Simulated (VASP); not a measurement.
TiCo3: single point with PBEsol

The system is TiCo3.

```xyz
4
Lattice="3.2055 0.0000 0.0000 0.0000 3.2055 0.0000 0.0000 0.0000 3.2055" Properties=species:S:1:pos:R:3 pbc="T T T"
Ti    0.0000    0.0000    0.0000
Co    0.0000    1.6027    1.6027
Co    1.6027    0.0000    1.6027
Co    1.6027    1.6027    0.0000
```

```
Program             : VASP 6.6.1
Task                : single point
Functional          : PBEsol
Potentials or basis : VASP PAW PBE potentials, release 64 (Ti_sv, Co)
Cutoff              : 520 eV
k mesh              : 12 × 12 × 12
Occupations         : gaussian, width 0.15 eV
Spin                : no spin polarisation
```

The pressure is 127.2 GPa and the band gap on the k mesh is zero (an odd number of electrons rules out a gap without spin polarisation).

Levels at points of the mesh, in eV from the Fermi level:
```csv
k point,band 18,band 19,band 20,band 21,band 22,band 23
"(0.00, 0.00, 0.00)",1.16,1.16,1.16,3.69,3.69,4.74
"(0.50, 0.00, 0.00)",-0.89,-0.82,0.17,1.16,1.54,1.54
"(0.50, 0.50, 0.00)",-1.28,-1.28,-0.65,-0.56,2.29,2.29
"(0.50, 0.50, 0.50)",0.80,0.80,0.80,1.76,1.76,1.76
```

Run time: 64 s on 1 thread of Intel(R) Xeon(R) Platinum 8259CL CPU @ 2.50GHz (Skylake/Cascade Lake) (shared host), peak memory 0.18 GiB.

Caveat: the cell stands under pressure; the PAW data sets were made with another functional, which shifts forces and pressure a little; the run has no spin polarisation. Spin polarisation is off, so any magnetic state and its effect on volume and gap are missing.
